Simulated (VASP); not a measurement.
Input of a VASP 6.6.1 run:

The input INCAR:

```
ALGO = Fast
EDIFF = 1E-6
ENCUT = 520
GGA = PE
ISIF = 2
ISMEAR = 0
LASPH = T
LCHARG = T
LELF = T
LREAL = F
LVHAR = T
LWAVE = F
NBANDS = 26
NELM = 60
PREC = Accurate
SIGMA = 0.1
```

Contents of KPOINTS:

```
k-points
0
Gamma
  10 6 6
```

File POSCAR:

```
K
1.0
    4.8649870120      0.0000000000      0.0000000000
    0.0000000000      8.1541618333      0.0000000000
    0.0000000000      0.0000000000      7.5839527389
K
4
Direct
    0.5000000000      0.6777580554      0.2500000000
    0.5000000000      0.3222419446      0.7500000000
    0.0000000000      0.1777580554      0.2500000000
    0.0000000000      0.8222419446      0.7500000000
```

Potentials or basis: VASP PAW PBE potentials, release 64 (K_sv).

Command:

```console
$ cat potpaw_PBE.64/K_sv/POTCAR > POTCAR
$ mpirun -np 1 vasp_std > vasp.out
```

**Question.** Estimate the largest force.

**Answer.** 0.004 eV/Å.

**Question.** Predict the pressure.

**Answer.** -0.1 GPa.

**Question.** Estimate the band gap on the k mesh.

**Answer.** Zero (bands 18 and 19 overlap by 1.49 eV).

Stress tensor (GPa, compression positive):
```
-0.11  0.00  0.00
 0.00 -0.12  0.00
 0.00  0.00  0.03
```

Caveat: the cell differs from its parent crystal (biaxial strain in the a-b plane: +1.5 %, then relaxed in part).

The PBE single point behind this (4 atoms in its input) took 6.8 min of wall time on one MPI rank of Intel Xeon 6975P-C (Granite Rapids). The host was shared with other jobs.
